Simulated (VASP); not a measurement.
# SrTiO3 (I4/mcm) in VASP: single point with r2SCAN

Aim: the single point of SrTiO3 with r2SCAN.

All numbers are computed with VASP 6.6.1; they aren't measurements. Logs are shortened: lines on timing, memory, paths and dates and some standing lists are left out, and cuts for length are marked.

## (1) The cell of the first run

It takes space group I4/mcm (No. 140, tetragonal). Conventional cell: a = 5.518 Å, b = 5.518 Å, c = 7.827 Å, α = 90.00°, β = 90.00°, γ = 90.00°. Sr (site symmetry -42m) has 12 O at 2.67 to 2.86 Å and 8 Ti at 3.38 Å within 3.5 Å. Ti (site symmetry 4/m) has 6 O at 1.96 Å within 2.6 Å. Within 2.6 Å of O (site symmetry m2m) lie 2 Ti at 1.96 Å. Within 2.6 Å of O (site symmetry 422) lie 2 Ti at 1.96 Å.

## (2) Single point, r2SCAN

The input, POSCAR:

```
SrTiO3
1.0
   -2.7589050188      2.7589050188      3.9136137885
    2.7589050188     -2.7589050188      3.9136137885
    2.7589050188      2.7589050188     -3.9136137885
Sr Ti O
2 2 6
Direct
    0.7500000000      0.2500000000      0.5000000000
    0.2500000000      0.7500000000      0.5000000000
    0.0000000000      0.0000000000      0.0000000000
    0.5000000000      0.5000000000      0.0000000000
    0.7669008891      0.2669008891      0.0338017781
    0.2669008891      0.2330991109      0.5000000000
    0.7330991109      0.7669008891      0.5000000000
    0.2330991109      0.7330991109      0.9661982219
    0.7500000000      0.7500000000      0.0000000000
    0.2500000000      0.2500000000      0.0000000000
```

The input, INCAR.step1:

```
SYSTEM = SrTiO3
ALGO = Normal
EDIFF = 1E-4
ENCUT = 520
GGA = PE
ISMEAR = 0
LASPH = .True.
LCHARG = .False.
LREAL = .False.
LWAVE = .True.
NBANDS = 51
NELM = 80
PREC = Accurate
SIGMA = 0.01
```

The input, INCAR.step2:

```
SYSTEM = SrTiO3
ALGO = Normal
EDIFF = 1E-6
ENCUT = 520
ISIF = 2
ISMEAR = 0
ISTART = 1
LASPH = .True.
LCHARG = .False.
LMIXTAU = .True.
LREAL = .False.
LWAVE = .False.
METAGGA = R2SCAN
NBANDS = 51
NELM = 80
PREC = Accurate
SIGMA = 0.01
```

The input, KPOINTS:

```
k-points
0
Gamma
  6 6 6
  0 0 0
```

Potentials or basis: VASP PAW PBE potentials, release 64 (Sr_sv, Ti_sv, O).

Command:

```
$ cat potpaw_PBE.64/Sr_sv/POTCAR potpaw_PBE.64/Ti_sv/POTCAR potpaw_PBE.64/O/POTCAR > POTCAR
$ cp INCAR.step1 INCAR
$ mpirun -np 1 vasp_std > vasp.out
$ cp INCAR.step2 INCAR
$ mpirun -np 1 vasp_std > vasp.out
```

OUTCAR:

```text
SYSTEM = SrTiO3
   EDIFF = 1E-6
   ENCUT = 520
   ISIF = 2
   ISMEAR = 0
   ISTART = 1
   LASPH = .True.
   LREAL = .False.
   METAGGA = R2SCAN
   NELM = 80
   PREC = Accurate

 ion  position               nearest neighbor table
   1  0.750  0.250  0.500-   8 2.67   7 2.67   6 2.67   5 2.67   9 2.76  10 2.76   9 2.76  10 2.76
                             5 2.86   8 2.86   6 2.86   7 2.86   3 3.38   3 3.38   4 3.38   4 3.38
   2  0.250  0.750  0.500-   5 2.67   6 2.67   7 2.67   8 2.67   9 2.76  10 2.76  10 2.76   9 2.76
                             8 2.86   5 2.86   7 2.86   6 2.86   4 3.38   3 3.38   4 3.38   3 3.38
   3  0.000  0.000  0.000-   5 1.96   8 1.96   6 1.96   7 1.96  10 1.96   9 1.96   1 3.38   2 3.38
                             1 3.38   1 3.38   2 3.38   2 3.38   1 3.38   2 3.38
   4  0.500  0.500  0.000-   5 1.96   8 1.96   7 1.96   6 1.96  10 1.96   9 1.96   1 3.38   2 3.38
                             2 3.38   1 3.38   2 3.38   1 3.38   2 3.38   1 3.38
   5  0.767  0.267  0.034-   3 1.96   4 1.96   2 2.67   1 2.67   1 2.86   2 2.86
   6  0.267  0.233  0.500-   4 1.96   3 1.96   1 2.67   2 2.67   2 2.86   1 2.86
   7  0.733  0.767  0.500-   3 1.96   4 1.96   1 2.67   2 2.67   2 2.86   1 2.86
   8  0.233  0.733  0.966-   3 1.96   4 1.96   1 2.67   2 2.67   2 2.86   1 2.86
   9  0.750  0.750  0.000-   3 1.96   4 1.96   1 2.76   2 2.76   1 2.76   2 2.76
  10  0.250  0.250  0.000-   3 1.96   4 1.96   1 2.76   2 2.76   2 2.76   1 2.76

  LATTYP: Found a body centered tetragonal cell.
 ALAT       =     5.5178100376
 C/A-ratio  =     1.4185387905

  Lattice vectors:

 A1 = (  -2.7589050188,   2.7589050188,   3.9136137885)
 A2 = (   2.7589050188,  -2.7589050188,   3.9136137885)
 A3 = (   2.7589050188,   2.7589050188,  -3.9136137885)

Analysis of symmetry for initial positions (statically):
=====================================================================
 Subroutine PRICEL returns:
 Original cell was already a primitive cell.

 Routine SETGRP: Setting up the symmetry group for a
 body centered tetragonal supercell.

 Subroutine GETGRP returns: Found 16 space group operations
 (whereof  8 operations were pure point group operations)
 out of a pool of 16 trial point group operations.

The static configuration has the point symmetry C_4h.
 The point group associated with its full space group is D_4h.

Analysis of symmetry for dynamics (positions and initial velocities):
=====================================================================
 Subroutine PRICEL returns:
 Original cell was already a primitive cell.

 Routine SETGRP: Setting up the symmetry group for a
 body centered tetragonal supercell.

 Subroutine GETGRP returns: Found 16 space group operations
 (whereof  8 operations were pure point group operations)
 out of a pool of 16 trial point group operations.

The dynamic configuration has the point symmetry C_4h.
 The point group associated with its full space group is D_4h.

 Subroutine INISYM returns: Found 16 space group operations
 (whereof  8 operations are pure point group operations),
 and found     1 'primitive' translations

----------------------------------------------------------------------------------------

                                     Primitive cell

  volume of cell :     119.1548

  direct lattice vectors                    reciprocal lattice vectors
    -2.758905019  2.758905019  3.913613789     0.000000000  0.181231321  0.127759157
     2.758905019 -2.758905019  3.913613789     0.181231321  0.000000000  0.127759157
     2.758905019  2.758905019 -3.913613789     0.181231321  0.181231321  0.000000000

  length of vectors
     5.526254309  5.526254309  5.526254309     0.221736767  0.221736767  0.256299792

  position of ions in fractional coordinates (direct lattice)
     0.750000000  0.250000000  0.500000000
     0.250000000  0.750000000  0.500000000
     0.000000000  0.000000000  0.000000000
     0.500000000  0.500000000  0.000000000
     0.766900889  0.266900889  0.033801778
     0.266900889  0.233099111  0.500000000
     0.733099111  0.766900889  0.500000000
     0.233099111  0.733099111  0.966198222
     0.750000000  0.750000000  0.000000000
     0.250000000  0.250000000  0.000000000

  ion indices of the primitive-cell ions
   primitive index   ion index
                 1           1
                 2           2
                 3           3
                 4           4
                 5           5
                 6           6
                 7           7
                 8           8
                 9           9
                10          10

----------------------------------------------------------------------------------------

 KPOINTS: k-points

Automatic generation of k-mesh.
 Grid dimensions read from file:
 generate k-points for:    6    6    6

 Generating k-lattice:

  Cartesian coordinates                     Fractional coordinates (reciprocal lattice)
     0.000000000  0.030205220  0.021293193     0.166666667  0.000000000  0.000000000
     0.030205220  0.000000000  0.021293193     0.000000000  0.166666667  0.000000000
     0.030205220  0.030205220  0.000000000     0.000000000  0.000000000  0.166666667

  Length of vectors
     0.036956128  0.036956128  0.042716632

  Shift w.r.t. Gamma in fractional coordinates (k-lattice)
     0.000000000  0.000000000  0.000000000

 Subroutine IBZKPT returns following result:
 ===========================================

 Found     30 irreducible k-points:

 Following reciprocal coordinates:
            Coordinates               Weight
  0.000000  0.000000  0.000000      1.000000
  0.166667 -0.000000  0.000000      8.000000
  0.333333  0.000000  0.000000      8.000000
  0.500000 -0.000000  0.000000      4.000000
  0.166667  0.166667  0.000000      8.000000
  0.333333  0.166667 -0.000000     16.000000
[... 16 lines left out ...]
 -0.333333 -0.333333  0.166667      8.000000
 -0.166667 -0.333333  0.166667      8.000000
 [... further k-points ...]
   k-points           NKPTS =     30   k-points in BZ     NKDIM =     30   number of bands    NBANDS=     51
   number of dos      NEDOS =    301   number of ions     NIONS =     10
   total plane-waves  NPLWV =  74088
   dimension x,y,z NGX =    42 NGY =   42 NGZ =   42
   dimension x,y,z NGXF=    84 NGYF=   84 NGZF=   84
   ions per type =               2   2   6
   NGX,Y,Z   is equivalent  to a cutoff of  12.63, 12.63, 12.63 a.u.
   NGXF,Y,Z  is equivalent  to a cutoff of  25.27, 25.27, 25.27 a.u.
 SYSTEM =  SrTiO3
   PREC   = accura    normal or accurate (medium, high low for compatibility)
   ISTART =      1    job   : 0-new  1-cont  2-samecut
   ICHARG =      0    charge: 1-file 2-atom 10-const
   ISPIN  =      1    spin polarized calculation?
   LNONCOLLINEAR =      F non collinear calculations
   LSORBIT =      F    spin-orbit coupling
   LASPH  =      T    aspherical Exc in radial PAW
   ENCUT  =  520.0 eV  38.22 Ry    6.18 a.u.  10.28 10.28 10.28*2*pi/ulx,y,z
   NELM   =     80;   NELMIN=  2; NELMDL=  0     # of ELM steps
   EDIFF  = 0.1E-05   stopping-criterion for ELM
   LREAL  =      F    real-space projection
   EDIFFG = 0.1E-04   stopping-criterion for IOM
   NSW    =      0    number of steps for IOM
   IBRION =     -1    ionic relax: 0-MD 1-quasi-New 2-CG
   NFREE  =      0    steps in history (QN), initial steepest desc. (CG)
   ISIF   =      2    stress and relaxation
   ISYM   =      2    0-nonsym 1-usesym 2-fastsym
   POTIM  = 0.5000    time-step for ionic-motion
   TEBEG  =    0.0;   TEEND  =   0.0 temperature during run
   PSTRESS=    0.0 pullay stress
   NELECT =      80.0000    total number of electrons
   NUPDOWN=      -1.0000    fix difference up-down
   EMIN   =  10.00;   EMAX   =-10.00  energy-range for DOS
   EFERMI =   0.00;   METHOD = LEGACY
   ISMEAR =     0;   SIGMA  =   0.01  broadening in eV -4-tet -1-fermi 0-gaus
   EFERMI_NEDOS =   21; number of points for ismear=-14 and -15
   IALGO  =     38    algorithm
   IMIX   =      4    mixing-type and parameters
     AMIX     =   0.40;   BMIX     =  1.00
     AMIX_MAG =   1.60;   BMIX_MAG =  1.00
  volume/ion in A,a.u.               =      11.92        80.41
  Fermi-wavevector in a.u.,A,eV,Ry     =   1.433511  2.708943 27.959341  2.054954
  Thomas-Fermi vector in A             =   2.553021
   LORBIT       =      0    0 simple, 1 ext, 2 COOP (PROOUT), +10 PAW based schemes
   METAGGA = R2SCAN    functional components
   LHFCALC =     F    Hartree Fock is set to
   AEXX    =    0.0000 exact exchange contribution
   IVDW    =     0    specifies the selected vdW correction
   LEPSILON=     F    determine dielectric tensor
   LRPA    =     F    only Hartree local field effects (RPA)
 non-spin polarized calculation
 Gauss-broadening in eV      SIGMA  =   0.01
  energy-cutoff  :      520.00
  volume of cell :      119.15
 maximum number of plane-waves:      3250
 NGX is ok and might be reduce to    42
   NGX = 21   NGY = 21   NGZ = 21

 number of electron      80.0000003 magnetization

 Free energy of the ion-electron system (eV)
  ---------------------------------------------------
  ext. energy  EPLUGINS =         0.00000000
  ---------------------------------------------------
  free energy    TOTEN  =      -126.66093340 eV

  energy without entropy =     -126.66093340  energy(sigma->0) =     -126.66093340

 E-fermi :   3.8330     XC(G=0): -11.9327

 val. band max:        3.7860687517   @ k =   0.0000   0.0000   0.0000
 cond. band min:       6.1096704579   @ k =   0.0000   0.0000   0.0000
 fundamental gap:      2.3236017062
 Fermi energy:         3.8329617954

 k-point     1 :       0.0000    0.0000    0.0000
  band No.  band energies     occupation
      1     -54.8657      2.00000
      2     -54.8607      2.00000
      3     -30.1320      2.00000
      4     -30.1320      2.00000
      5     -30.1319      2.00000
      6     -30.0604      2.00000
[... 43 lines left out ...]
     50      10.0124      0.00000
     51      10.9474      0.00000

 k-point     2 :       0.1667   -0.0000    0.0000
  band No.  band energies     occupation
      1     -54.8654      2.00000
      2     -54.8611      2.00000
      3     -30.1282      2.00000
      4     -30.1272      2.00000
      5     -30.1272      2.00000
      6     -30.0856      2.00000
[... 43 lines left out ...]
     50      10.3434      0.00000
     51      11.3841      0.00000

 k-point     3 :       0.3333    0.0000    0.0000
  band No.  band energies     occupation
      1     -54.8645      2.00000
      2     -54.8620      2.00000
      3     -30.1242      2.00000
      4     -30.1166      2.00000
      5     -30.1142      2.00000
      6     -30.1123      2.00000
[... 43 lines left out ...]
     50      11.1582      0.00000
     51      11.5540      0.00000
[... 1027 lines left out ...]
 k-point    23 :      -0.3333   -0.3333    0.1667
  band No.  band energies     occupation
      1     -54.8641      2.00000
      2     -54.8624      2.00000
      3     -30.1569      2.00000
      4     -30.1469      2.00000
      5     -30.1149      2.00000
      6     -30.0794      2.00000
[... 43 lines left out ...]
     50      11.4564      0.00000
     51      11.7765      0.00000

 k-point    24 :      -0.1667   -0.3333    0.1667
  band No.  band energies     occupation
      1     -54.8647      2.00000
      2     -54.8618      2.00000
      3     -30.1354      2.00000
      4     -30.1328      2.00000
      5     -30.1285      2.00000
      6     -30.0942      2.00000
[... 43 lines left out ...]
     50      10.9996      0.00000
     51      11.0591      0.00000

 [... further k-points ...]

------------------------ aborting loop because EDIFF is reached ----------------------------------------

  FORCE on cell =-STRESS in cart. coord.  units (eV):
  Direction    XX          YY          ZZ          XY          YZ          ZX
  --------------------------------------------------------------------------------------
  -------------------------------------------------------------------------------------
  Total        0.6860741      0.6860741      0.6935122      0.0000000      0.0000000      0.0000000
  in kB        9.2250801      9.2250801      9.3250949      0.0000000      0.0000000      0.0000000
  external PRESSURE =       9.2584183 kB  Pullay stress =       0.0000000 kB

 VOLUME and BASIS-vectors are now :
 -----------------------------------------------------------------------------
  energy-cutoff  :      520.00
  volume of cell :      119.15
      direct lattice vectors                 reciprocal lattice vectors
    -2.758905019  2.758905019  3.913613789     0.000000000  0.181231321  0.127759157
     2.758905019 -2.758905019  3.913613789     0.181231321  0.000000000  0.127759157
     2.758905019  2.758905019 -3.913613789     0.181231321  0.181231321  0.000000000

 POSITION                                       TOTAL-FORCE (eV/Angst)
 -----------------------------------------------------------------------------------
      0.00000      2.75891      1.95681        -0.000000      0.000000      0.000000
      2.75891      0.00000      1.95681        -0.000000      0.000000      0.000000
      0.00000      0.00000      0.00000        -0.000000      0.000000      0.000000
      0.00000      0.00000      3.91361        -0.000000      0.000000      0.000000
     -1.28620      1.47271      3.91361         0.000097      0.000097     -0.000000
      1.28620      1.47271      0.00000        -0.000097      0.000097     -0.000000
      1.47271      1.28620      3.91361         0.000097     -0.000097      0.000000
      4.04510      1.28620     -0.00000        -0.000097     -0.000097      0.000000
      0.00000      0.00000      5.87042        -0.000000      0.000000      0.000000
      0.00000      0.00000      1.95681        -0.000000      0.000000      0.000000
 -----------------------------------------------------------------------------------
    total drift:                               -0.000000     -0.000000      0.000000

  FREE ENERGIE OF THE ION-ELECTRON SYSTEM (eV)
  ---------------------------------------------------
  free  energy   TOTEN  =      -126.6609334006 eV

  energy  without entropy=     -126.6609334006  energy(sigma->0) =     -126.66093340
```

It took 12 min on 1 thread of Intel Xeon Platinum 8488C (Sapphire Rapids), shared host; peak memory 0.38 GiB.

What came out:

| Item | Value |
| --- | --- |
| Free energy | -126.6609 eV |
| Pressure | 0.9 GPa |
| Band gap on the k mesh | 2.32 eV |

Levels at points of the mesh, in eV from the valence-band top:
| k point | band 38 | band 39 | band 40 | band 41 | band 42 | band 43 |
| --- | --- | --- | --- | --- | --- | --- |
| (0.00, 0.00, 0.00) | -0.07 | 0.00 | 0.00 | 2.32 | 2.32 | 2.33 |
| (0.50, 0.00, 0.00) | -0.83 | -0.61 | -0.61 | 3.78 | 3.78 | 3.82 |
| (0.50, 0.50, 0.00) | -0.74 | -0.73 | -0.07 | 2.47 | 4.15 | 4.17 |
| (0.50, 0.50, 0.50) | -0.71 | -0.71 | -0.08 | 2.49 | 4.11 | 4.11 |

Caveat: the PAW data sets were made with another functional, which shifts forces and pressure a little. A k mesh can miss the band edges.
